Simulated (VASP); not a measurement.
## AlBSb3P2: single point with PBE

The system is AlBSb3P2.

```
Al B Sb P
1.0
     3.39522    0.00000    0.00000
     0.00000    3.44018    0.00000
     0.00000    0.00000   13.52809
Al B Sb P
1 1 3 2
Cartesian
  0.0000 0.0000 0.2057
  1.6976 1.7201 2.8796
  0.0000 0.0000 5.9014
  1.6976 1.7201 8.2942
  0.0000 1.7201 11.6169
  0.0000 1.7201 3.9737
  1.6976 0.0000 1.7875
```

```json
{
 "Program": "VASP 6.6.1",
 "Task": "single point",
 "Functional": "PBE",
 "Potentials or basis": "VASP PAW PBE potentials, release 64 (Al, B, Sb, P)",
 "Cutoff": "500 eV",
 "k mesh": "6 × 6 × 2",
 "Occupations": "gaussian, width 0.2 eV",
 "Spin": "no spin polarisation"
}
```

The pressure is 0.2 GPa and the largest force is 0.124 eV/Å. The band gap on the k mesh is zero (an odd number of electrons rules out a gap without spin polarisation).

Forces on the atoms (eV/Å):
```
Al   0.000  0.000  0.009
B    0.000  0.000  0.038
Sb   0.000  0.000  0.031
Sb   0.000  0.000 -0.025
Sb   0.000  0.000  0.047
P    0.000  0.000 -0.124
P    0.000  0.000  0.024
```

Stress tensor (GPa, compression positive):
```
-0.73  0.00  0.00
 0.00  1.11  0.00
 0.00  0.00  0.09
```

Levels at points of the mesh, in eV from the Fermi level:
```tsv
k point	band 12	band 13	band 14	band 15	band 16	band 17	band 18	band 19
(0.00, 0.00, 0.00)	-0.49	-0.21	1.06	1.23	1.32	1.51	1.99	2.34
(0.50, 0.00, 0.00)	-2.40	-2.17	-1.81	-0.67	0.01	2.46	2.58	3.05
(0.00, 0.50, 0.00)	-2.47	-1.79	-1.47	-0.38	0.70	2.32	2.62	3.11
(0.50, 0.50, 0.00)	-3.67	-3.01	-2.75	-2.60	-1.52	-1.31	-0.08	0.89
(0.00, 0.00, 0.50)	-0.49	0.64	1.06	1.37	1.39	1.52	1.74	2.16
(0.50, 0.00, 0.50)	-2.90	-2.79	-0.95	-0.67	0.43	2.17	2.18	2.58
(0.00, 0.50, 0.50)	-2.81	-2.14	-0.52	-0.38	1.08	1.36	2.44	2.77
(0.50, 0.50, 0.50)	-3.66	-3.04	-2.87	-2.62	-1.33	-1.19	0.05	0.37
```

Wall time 2.2 min on 1 thread of Intel Xeon 8481C, on a shared host, peak memory 0.34 GiB.

Caveat: spin-orbit coupling is left out, which moves the levels of the heavy elements; this functional lacks dispersion, which binds layers or chains, so the pressure and a relaxed spacing across them are unreliable; an odd number of electrons without spin polarisation forces a metal; a magnetic or distorted state may lie lower.
